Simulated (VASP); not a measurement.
# MgS in VASP: settings compared, part 2 of 2

VASP 6.6.1. Earlier steps stand in the parts before.

## 3. Single point, PBE (uniaxial y strain -3.7%)

INCAR reads:

```
  ALGO = Normal
  EDIFF = 1E-6
  ENCUT = 520
  GGA = PE
  ISIF = 2
  ISMEAR = -1
  LASPH = True
  LCHARG = True
  LELF = True
  LREAL = False
  LVHAR = True
  LWAVE = False
  NBANDS = 16
  NELM = 60
  PREC = Accurate
  SIGMA = 0.02
```

KPOINTS reads:

```
k-points
0
Gamma
  12 12 4
```

POSCAR reads:

```
MgS
1.0
    4.0286648135      0.0000000000      0.0000000000
   -2.0143324067      3.3591380220      0.0000000000
    0.0000000000      0.0000000000      6.4542161908
Mg S
2 2
Direct
    0.6669799942      0.3339599883      0.4991469684
    0.3330200058      0.6660400117      0.9991469684
    0.3277938626      0.6555877251      0.3758520316
    0.6722061374      0.3444122749      0.8758520316
```

Potentials or basis: VASP PAW PBE potentials, release 64 (Mg, S).

Started as:

```bash
> cat potpaw_PBE.64/Mg/POTCAR potpaw_PBE.64/S/POTCAR > POTCAR
> mpirun -np 1 vasp_std > vasp.out
```

OUTCAR:

```text
EDIFF = 1E-6
   ENCUT = 520
   GGA = PE
   ISIF = 2
   ISMEAR = -1
   LASPH = True
   LREAL = False
   NELM = 60
   PREC = Accurate

 ion  position               nearest neighbor table
   1  0.667  0.334  0.499-   3 2.41   3 2.42   3 2.42   4 2.43
   2  0.333  0.666  0.999-   4 2.41   4 2.42   4 2.42   3 2.43
   3  0.328  0.656  0.376-   1 2.41   1 2.42   1 2.42   2 2.43
   4  0.672  0.344  0.876-   2 2.41   2 2.42   2 2.42   1 2.43

  Warning from LATTYP: Monoclinic adjustment (A1->A3, A2->A1, A3->A2)!
  LATTYP: Found a base centered orthorhombic cell.
 ALAT       =     4.0286648135
 B/A-ratio  =     1.6676185176
 C/A-ratio  =     1.6020732649

  Lattice vectors:

 A1 = (   2.0143324067,  -3.3591380220,   0.0000000000)
 A2 = (   2.0143324068,   3.3591380220,   0.0000000000)
 A3 = (   0.0000000000,   0.0000000000,   6.4542161908)

Analysis of symmetry for initial positions (statically):
=====================================================================
 Subroutine PRICEL returns:
 Original cell was already a primitive cell.

[... 178 lines left out ...]
 cond. band min:       5.0424894903   @ k =   0.0000   0.0000   0.0000
 fundamental gap:      3.6408843020
 Fermi energy:         1.8373952519

 k-point     1 :       0.0000    0.0000    0.0000
  band No.  band energies     occupation
      1     -10.0981      2.00000
      2      -9.3497      2.00000
      3      -1.9621      2.00000
      4       0.8212      2.00000
      5       1.0449      2.00000
      6       1.2560      2.00000
[... 433 lines left out ...]
      3      -1.5229      2.00000
      4      -1.0444      2.00000
      5      -0.4276      2.00000
      6      -0.2048      2.00000
[... 8 lines left out ...]
     15      10.6078      0.00000
     16      12.3027      0.00000

 [... further k-points ...]

------------------------ aborting loop because EDIFF is reached ----------------------------------------

  FORCE on cell =-STRESS in cart. coord.  units (eV):
  Direction    XX          YY          ZZ          XY          YZ          ZX
  --------------------------------------------------------------------------------------
  -------------------------------------------------------------------------------------
  Total        1.6696792      2.3477795      1.4276818      0.0000000      0.0000000      0.0000000
  in kB       30.6274702     43.0660857     26.1884326      0.0000000      0.0000000      0.0000000
  external PRESSURE =      33.2939962 kB  Pullay stress =       0.0000000 kB

 VOLUME and BASIS-vectors are now :
 -----------------------------------------------------------------------------
  energy-cutoff  :      520.00
  volume of cell :       87.34
      direct lattice vectors                 reciprocal lattice vectors
     4.028664813  0.000000000  0.000000000     0.248221196  0.148847709  0.000000000
    -2.014332407  3.359138022  0.000000000     0.000000000  0.297695419  0.000000000
     0.000000000  0.000000000  6.454216191     0.000000000  0.000000000  0.154937481

 POSITION                                       TOTAL-FORCE (eV/Angst)
 -----------------------------------------------------------------------------------
      2.01433      1.12182      3.22160         0.000000      0.002468      0.000814
     -0.00000      2.23732      6.44871        -0.000000     -0.002468      0.000814
      0.00000      2.20221      2.42583        -0.000000     -0.008080     -0.000814
      2.01433      1.15693      5.65294         0.000000      0.008080     -0.000814
 -----------------------------------------------------------------------------------
    total drift:                               -0.000000      0.000000      0.000496

  FREE ENERGIE OF THE ION-ELECTRON SYSTEM (eV)
  ---------------------------------------------------
  free  energy   TOTEN  =       -16.9212716294 eV

  energy  without entropy=      -16.9212716294  energy(sigma->0) =      -16.92127163
```

OSZICAR:

```text
N       E                     dE             d eps       ncg     rms          rms(c)
DAV:   1     0.623336885202E+02    0.62334E+02   -0.60139E+03  4128   0.812E+02
DAV:   2    -0.121943188678E+02   -0.74528E+02   -0.67981E+02  6032   0.138E+02
DAV:   3    -0.178645663001E+02   -0.56702E+01   -0.56496E+01  5664   0.413E+01
DAV:   4    -0.179301873967E+02   -0.65621E-01   -0.65612E-01  5072   0.547E+00
DAV:   5    -0.179313873669E+02   -0.12000E-02   -0.11999E-02  5600   0.750E-01    0.588E+00
DAV:   6    -0.169757765036E+02    0.95561E+00   -0.14642E+00  4416   0.560E+00    0.457E+00
DAV:   7    -0.169052688479E+02    0.70508E-01   -0.39582E-01  5224   0.295E+00    0.342E+00
DAV:   8    -0.169230732886E+02   -0.17804E-01   -0.39472E-02  4536   0.136E+00    0.226E+00
DAV:   9    -0.169207444951E+02    0.23288E-02   -0.46477E-03  4800   0.475E-01    0.436E-01
DAV:  10    -0.169211903165E+02   -0.44582E-03   -0.15514E-03  5440   0.181E-01    0.100E-01
DAV:  11    -0.169212623427E+02   -0.72026E-04   -0.16254E-04  4648   0.712E-02    0.457E-02
DAV:  12    -0.169212709232E+02   -0.85805E-05   -0.18486E-05  5112   0.227E-02    0.290E-03
DAV:  13    -0.169212716294E+02   -0.70618E-06   -0.12221E-06  4856   0.589E-03
   1 F= -.16921272E+02 E0= -.16921272E+02  d E =-.101097E-11
```

stdout:

```text
POSCAR found type information on POSCAR MgS
 POSCAR found :  2 types and       4 ions
 scaLAPACK will be used
 LDA part: xc-table for (Slater+PW92), standard interpolation
 POSCAR, INCAR and KPOINTS ok, starting setup
 FFT: planning ... GRIDC
 FFT: planning ... GRID_SOFT
 FFT: planning ... GRID
 WAVECAR not read
 entering main loop
```

Run time: 1.8 min. Hardware: 1 thread of Intel Xeon Platinum 8488C (Sapphire Rapids), shared host; peak memory 0.3 GiB.

Results:

```yaml
Free_energy: -16.9213 eV
Pressure: 3.3 GPa
Largest_force: 0.008 eV/Å
Band_gap_on_the_k_mesh: 3.64 eV
```

Forces on the atoms (eV/Å):
```
Mg   0.000  0.002  0.001
Mg   0.000 -0.002  0.001
S    0.000 -0.008 -0.001
S    0.000  0.008 -0.001
```

Stress tensor (GPa, compression positive):
```
3.06 0.00 0.00
0.00 4.31 0.00
0.00 0.00 2.62
```

Caveat: the cell differs from its parent crystal (uniaxial y strain -3.7%); the cell stands under pressure.
